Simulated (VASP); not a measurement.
# ScTlCl4 (F-43m) in VASP: notebook

The runs below take ScTlCl4 through single point, with PBE.

Everything below comes from runs of VASP 6.6.1. Logs are shortened: lines on timing, memory, paths and dates and some standing lists are left out, and cuts for length are marked.

## Step 1: The cell of the first run

Symmetry: F-43m, No. 216, cubic system. Conventional cell: a = 8.472 Å, b = 8.472 Å, c = 8.472 Å, α = 90.00°, β = 90.00°, γ = 90.00°. Sc (site symmetry -43m) has 12 Cl at 3.51 Å and 4 Tl at 3.67 Å within 4.6 Å. Within 4.6 Å of Tl (site symmetry -43m) lie 12 Cl at 3.51 Å and 4 Sc at 3.67 Å. Cl (site symmetry 3m) has 6 Cl at 2.98 to 3.01 Å and 3 Sc at 3.51 Å and 3 Tl at 3.51 Å within 3.9 Å.

The cell was generated, and may not be a known phase.

## Step 2: Single point, PBE, collinear spin

The input, INCAR:

```
SYSTEM = ScTlCl4
ALGO = Normal ; EDIFF = 1E-6
ENCUT = 520 ; GGA = PE
ISIF = 2 ; ISMEAR = 0
ISPIN = 2 ; LASPH = .True.
LCHARG = .False. ; LMAXMIX = 4
LORBIT = 11 ; LREAL = .False.
LWAVE = .False. ; MAGMOM = 0.91 0 0.19 0.19 0.19 0.19
NBANDS = 39 ; NELM = 150
PREC = Accurate ; SIGMA = 0.1
```

The input, KPOINTS:

```
k-points
0
Gamma
  8 8 8
  0 0 0
```

The input, POSCAR:

```
ScTlCl4
1.0
    0.0000000000      4.2358935664      4.2358935664
    4.2358935664      0.0000000000      4.2358935664
    4.2358935664      4.2358935664      0.0000000000
Sc Tl Cl
1 1 4
Direct
    0.0000000000      0.0000000000      0.0000000000
    0.7500000000      0.7500000000      0.7500000000
    0.8770283192      0.3743238936      0.3743238936
    0.3743238936      0.3743238936      0.3743238936
    0.3743238936      0.8770283192      0.3743238936
    0.3743238936      0.3743238936      0.8770283192
```

Potentials or basis: VASP PAW PBE potentials, release 64 (Sc_sv, Tl_d, Cl).

Command:

```sh
$ cat potpaw_PBE.64/Sc_sv/POTCAR potpaw_PBE.64/Tl_d/POTCAR potpaw_PBE.64/Cl/POTCAR > POTCAR
$ mpirun -np 1 vasp_std > vasp.out
```

OUTCAR:

```text
SYSTEM = ScTlCl4
   EDIFF = 1E-6
   ENCUT = 520
   GGA = PE
   ISIF = 2
   ISMEAR = 0
   ISPIN = 2
   LASPH = .True.
   LORBIT = 11
   LREAL = .False.
   NELM = 150
   PREC = Accurate

 ion  position               nearest neighbor table
   1  0.000  0.000  0.000-   2 3.67   2 3.67   2 3.67   2 3.67
   2  0.750  0.750  0.750-   1 3.67   1 3.67   1 3.67   1 3.67
   3  0.877  0.374  0.374-
   4  0.374  0.374  0.374-
   5  0.374  0.877  0.374-
   6  0.374  0.374  0.877-

  LATTYP: Found a face centered cubic cell.
 ALAT       =     8.4717871328

  Lattice vectors:

 A1 = (   0.0000000000,   4.2358935664,   4.2358935664)
 A2 = (   4.2358935664,   0.0000000000,   4.2358935664)
 A3 = (   4.2358935664,   4.2358935664,   0.0000000000)

Analysis of symmetry for initial positions (statically):
=====================================================================
 Subroutine PRICEL returns:
 Original cell was already a primitive cell.

 Routine SETGRP: Setting up the symmetry group for a
 face centered cubic supercell.

 Subroutine GETGRP returns: Found 24 space group operations
 (whereof 24 operations were pure point group operations)
 out of a pool of 48 trial point group operations.

The static configuration has the point symmetry T_d .

Analysis of symmetry for dynamics (positions and initial velocities):
=====================================================================
 Subroutine PRICEL returns:
 Original cell was already a primitive cell.

 Routine SETGRP: Setting up the symmetry group for a
 face centered cubic supercell.

 Subroutine GETGRP returns: Found 24 space group operations
 (whereof 24 operations were pure point group operations)
 out of a pool of 48 trial point group operations.

The dynamic configuration has the point symmetry T_d .

Analysis of structural, dynamic, and magnetic symmetry:
=====================================================================
 Subroutine PRICEL returns:
 Original cell was already a primitive cell.

 Routine SETGRP: Setting up the symmetry group for a
 face centered cubic supercell.

 Subroutine GETGRP returns: Found 24 space group operations
 (whereof 24 operations were pure point group operations)
 out of a pool of 48 trial point group operations.

The overall configuration has the point symmetry T_d .

 Subroutine INISYM returns: Found 24 space group operations
 (whereof 24 operations are pure point group operations),
 and found     1 'primitive' translations

----------------------------------------------------------------------------------------

                                     Primitive cell

  volume of cell :     152.0075

  direct lattice vectors                    reciprocal lattice vectors
     0.000000000  4.235893566  4.235893566    -0.118038849  0.118038849  0.118038849
     4.235893566  0.000000000  4.235893566     0.118038849 -0.118038849  0.118038849
     4.235893566  4.235893566  0.000000000     0.118038849  0.118038849 -0.118038849

  length of vectors
     5.990458130  5.990458130  5.990458130     0.204449283  0.204449283  0.204449283

  position of ions in fractional coordinates (direct lattice)
     0.000000000  0.000000000  0.000000000
     0.750000000  0.750000000  0.750000000
     0.877028319  0.374323894  0.374323894
     0.374323894  0.374323894  0.374323894
     0.374323894  0.877028319  0.374323894
     0.374323894  0.374323894  0.877028319

  ion indices of the primitive-cell ions
   primitive index   ion index
                 1           1
                 2           2
                 3           3
                 4           4
                 5           5
                 6           6

----------------------------------------------------------------------------------------

 KPOINTS: k-points

Automatic generation of k-mesh.
 Grid dimensions read from file:
 generate k-points for:    8    8    8

 Generating k-lattice:

  Cartesian coordinates                     Fractional coordinates (reciprocal lattice)
    -0.014754856  0.014754856  0.014754856     0.125000000  0.000000000  0.000000000
[... 39 lines left out ...]
 -0.375000  0.250000  0.125000     24.000000
 [... further k-points ...]
   k-points           NKPTS =     29   k-points in BZ     NKDIM =     29   number of bands    NBANDS=     39
   number of dos      NEDOS =    301   number of ions     NIONS =      6
   total plane-waves  NPLWV = 110592
   dimension x,y,z NGX =    48 NGY =   48 NGZ =   48
   dimension x,y,z NGXF=    96 NGYF=   96 NGZF=   96
   ions per type =               1   1   4
   NGX,Y,Z   is equivalent  to a cutoff of  13.32, 13.32, 13.32 a.u.
   NGXF,Y,Z  is equivalent  to a cutoff of  26.64, 26.64, 26.64 a.u.
 SYSTEM =  ScTlCl4
   PREC   = accura    normal or accurate (medium, high low for compatibility)
   ISTART =      0    job   : 0-new  1-cont  2-samecut
   ICHARG =      2    charge: 1-file 2-atom 10-const
   ISPIN  =      2    spin polarized calculation?
   LNONCOLLINEAR =      F non collinear calculations
   LSORBIT =      F    spin-orbit coupling
   LASPH  =      T    aspherical Exc in radial PAW
   ENCUT  =  520.0 eV  38.22 Ry    6.18 a.u.  11.14 11.14 11.14*2*pi/ulx,y,z
   NELM   =    150;   NELMIN=  2; NELMDL= -5     # of ELM steps
   EDIFF  = 0.1E-05   stopping-criterion for ELM
   LREAL  =      F    real-space projection
   EDIFFG = 0.1E-04   stopping-criterion for IOM
   NSW    =      0    number of steps for IOM
   IBRION =     -1    ionic relax: 0-MD 1-quasi-New 2-CG
   NFREE  =      0    steps in history (QN), initial steepest desc. (CG)
   ISIF   =      2    stress and relaxation
   ISYM   =      2    0-nonsym 1-usesym 2-fastsym
   POTIM  = 0.5000    time-step for ionic-motion
   TEBEG  =    0.0;   TEEND  =   0.0 temperature during run
   PSTRESS=    0.0 pullay stress
   NELECT =      52.0000    total number of electrons
   NUPDOWN=      -1.0000    fix difference up-down
   EMIN   =  10.00;   EMAX   =-10.00  energy-range for DOS
   EFERMI =   0.00;   METHOD = LEGACY
   ISMEAR =     0;   SIGMA  =   0.10  broadening in eV -4-tet -1-fermi 0-gaus
   EFERMI_NEDOS =   21; number of points for ismear=-14 and -15
   IALGO  =     38    algorithm
   IMIX   =      4    mixing-type and parameters
     AMIX     =   0.40;   BMIX     =  1.00
     AMIX_MAG =   1.60;   BMIX_MAG =  1.00
  volume/ion in A,a.u.               =      25.33       170.97
  Fermi-wavevector in a.u.,A,eV,Ry     =   1.144953  2.163647 17.836107  1.310917
  Thomas-Fermi vector in A             =   2.281643
   LORBIT       =     11    0 simple, 1 ext, 2 COOP (PROOUT), +10 PAW based schemes
   GGA     = PE    functional components
   LHFCALC =     F    Hartree Fock is set to
   AEXX    =    0.0000 exact exchange contribution
   IVDW    =     0    specifies the selected vdW correction
   LEPSILON=     F    determine dielectric tensor
   LRPA    =     F    only Hartree local field effects (RPA)
 spin polarized calculation
 Gauss-broadening in eV      SIGMA  =   0.10
  energy-cutoff  :      520.00
  volume of cell :      152.01
 maximum number of plane-waves:      4128
 NGX is ok and might be reduce to    48

 number of electron      51.9999998 magnetization       0.0068702

 number of electron      51.9999998 magnetization      -0.0016739

 Free energy of the ion-electron system (eV)
  ---------------------------------------------------
  ext. energy  EPLUGINS =         0.00000000
  ---------------------------------------------------
  free energy    TOTEN  =       -16.50324505 eV

  energy without entropy =      -16.44446570  energy(sigma->0) =      -16.47385537

 E-fermi :   3.4272     XC(G=0):  -9.1599

 val. band max:        3.4174289975   @ k =  -0.1250   0.1250   0.0000
 cond. band min:       3.4283887531   @ k =  -0.3750   0.5000   0.1250
 fundamental gap:      0.0109597556
 Fermi energy:         3.4271683364

 spin component 1

 k-point     1 :       0.0000    0.0000    0.0000
  band No.  band energies     occupation
      1     -48.5150      1.00000
      2     -27.0744      1.00000
      3     -27.0744      1.00000
      4     -27.0744      1.00000
      5     -11.9334      1.00000
      6     -10.3410      1.00000
[... 973 lines left out ...]
     37       9.9631      0.00000
     38      10.7387      0.00000

 [... further k-points ...]

 spin component 2

 k-point     1 :       0.0000    0.0000    0.0000
  band No.  band energies     occupation
      1     -48.5149      1.00000
      2     -27.0743      1.00000
      3     -27.0743      1.00000
      4     -27.0743      1.00000
      5     -11.9339      1.00000
      6     -10.3416      1.00000
[... 973 lines left out ...]
     37       9.9632      0.00000
     38      10.7387      0.00000

 [... further k-points ...]

 [bands above 38 left out]

------------------------ aborting loop because EDIFF is reached ----------------------------------------

  FORCE on cell =-STRESS in cart. coord.  units (eV):
  Direction    XX          YY          ZZ          XY          YZ          ZX
  --------------------------------------------------------------------------------------
  -------------------------------------------------------------------------------------
  Total       -0.3704204     -0.3704204     -0.3704204     -0.0000000      0.0000000      0.0000000
  in kB       -3.9042748     -3.9042748     -3.9042748     -0.0000000      0.0000000      0.0000000
  external PRESSURE =      -3.9042748 kB  Pullay stress =       0.0000000 kB

 VOLUME and BASIS-vectors are now :
 -----------------------------------------------------------------------------
  energy-cutoff  :      520.00
  volume of cell :      152.01
      direct lattice vectors                 reciprocal lattice vectors
     0.000000000  4.235893566  4.235893566    -0.118038849  0.118038849  0.118038849
     4.235893566  0.000000000  4.235893566     0.118038849 -0.118038849  0.118038849
     4.235893566  4.235893566  0.000000000     0.118038849  0.118038849 -0.118038849

 POSITION                                       TOTAL-FORCE (eV/Angst)
 -----------------------------------------------------------------------------------
      0.00000      0.00000      0.00000         0.000000      0.000000      0.000000
      6.35384      6.35384      6.35384         0.000000      0.000000      0.000000
      3.17119      5.30059      5.30059         0.012735     -0.012735     -0.012735
      3.17119      3.17119      3.17119         0.012735      0.012735      0.012735
      5.30059      3.17119      5.30059        -0.012735      0.012735     -0.012735
      5.30059      5.30059      3.17119        -0.012735     -0.012735      0.012735
 -----------------------------------------------------------------------------------
    total drift:                               -0.000000     -0.000000      0.000000

  FREE ENERGIE OF THE ION-ELECTRON SYSTEM (eV)
  ---------------------------------------------------
  free  energy   TOTEN  =       -16.5032450487 eV

  energy  without entropy=      -16.4444656973  energy(sigma->0) =      -16.47385537

 total charge

# of ion       s       p       d       tot
------------------------------------------
    1        2.076   5.979   0.891   8.946
    2        1.268   0.145   9.662  11.076
    3        1.622   3.429   0.000   5.050
    4        1.622   3.429   0.000   5.050
    5        1.622   3.429   0.000   5.050
    6        1.622   3.429   0.000   5.050
--------------------------------------------------
tot          9.831  19.839  10.554  40.223

 magnetization (x)

# of ion       s       p       d       tot
------------------------------------------
    1        0.000   0.000   0.000   0.000
    2       -0.000   0.000   0.000   0.000
    3       -0.000  -0.000   0.000  -0.000
    4       -0.000  -0.000   0.000  -0.000
    5       -0.000  -0.000   0.000  -0.000
    6       -0.000  -0.000   0.000  -0.000
--------------------------------------------------
tot         -0.000  -0.002   0.000  -0.002
```

Run time: 23 min. Hardware: 1 thread of Intel Xeon 8481C, shared host; peak memory 0.58 GiB.

Results:

```yaml
Free_energy: -16.5032 eV
Pressure: -0.4 GPa
Largest_force: 0.022 eV/Å
Band_gap_on_the_k_mesh: zero (filled and empty bands overlap)
Net_moment: 0.00 μB per cell
Valence_electrons_inside_the_program's_atomic_spheres: Sc 8.95; Tl 11.08; Cl 5.05
```

Forces on the atoms (eV/Å):
```
Sc   0.000  0.000  0.000
Tl   0.000  0.000  0.000
Cl   0.013 -0.013 -0.013
Cl   0.013  0.013  0.013
Cl  -0.013  0.013 -0.013
Cl  -0.013 -0.013  0.013
```

Levels at points of the mesh, in eV from the Fermi level:
Spin up:
| k point | band 24 | band 25 | band 26 | band 27 | band 28 | band 29 |
| --- | --- | --- | --- | --- | --- | --- |
| (0.00, 0.00, 0.00) | -0.03 | -0.03 | -0.03 | 0.30 | 0.30 | 0.30 |
| (0.50, 0.00, 0.00) | -0.82 | -0.04 | -0.04 | 0.31 | 0.31 | 0.38 |
| (0.50, 0.50, 0.00) | -2.01 | -0.14 | -0.14 | 0.14 | 0.14 | 0.14 |
Spin down:
```
           k point  band 24  band 25  band 26  band 27  band 28  band 29
(0.00, 0.00, 0.00)    -0.03    -0.03    -0.03     0.30     0.30     0.30
(0.50, 0.00, 0.00)    -0.82    -0.04    -0.04     0.31     0.31     0.38
(0.50, 0.50, 0.00)    -2.01    -0.14    -0.14     0.14     0.14     0.14
```

Caveat: spin-orbit coupling is left out, which moves the levels of the heavy elements.

(Continued in part 2 of 2.)
